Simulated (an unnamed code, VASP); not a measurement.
# Cs in VASP and in the unnamed code

```
CELL_PARAMETERS angstrom
5.50733 0.00000 0.00000
-2.75367 4.76949 0.00000
0.00000 0.00000 18.13237
ATOMIC_POSITIONS crystal
Cs 0.00000 0.00000 0.00000
Cs 0.00000 0.00000 0.50000
Cs 0.33333 0.66667 0.25000
Cs 0.66667 0.33333 0.75000
```

Alike in both runs: task single point; functional r2SCAN; k mesh 8 × 8 × 2; occupations fermi-dirac, width 0.1 eV; no spin polarisation.

```csv
,VASP,unnamed code
version,VASP 6.6.1,unnamed code
potentials or method,"VASP PAW PBE potentials, release 64 (Cs_sv)","plane waves (500 eV) with PAW, scalar-relativistic"
plane-wave cutoff (eV),520,500
valence electrons in the cell,36,36
```

```tsv
	VASP	unnamed code	unnamed code less VASP
pressure (GPa)	0.1	0.1	0.00
```

VASP's potentials were made for PBE, not for r2SCAN.

Neither program's run includes spin-orbit coupling.

Run times:

|  | VASP | unnamed code |
| --- | --- | --- |
| wall time | not given | 61 s |
| run on | 1 core | 1 thread |
| processor | Intel Xeon 8259CL | Intel Xeon Platinum 8259CL (Skylake/Cascade Lake) |
| launch command | `mpirun -np 1 vasp_std > vasp.out` | `dft run input.yaml --threads 1 --pin off --max-ram 3584MiB --backend cpu --events-out ev --progress --plain --runs-dir out` |

Each time is that of a single run on a shared host, so it is rough. A time includes anything else that the run computed. The unnamed code was a development build. These times show the scale of the cost.
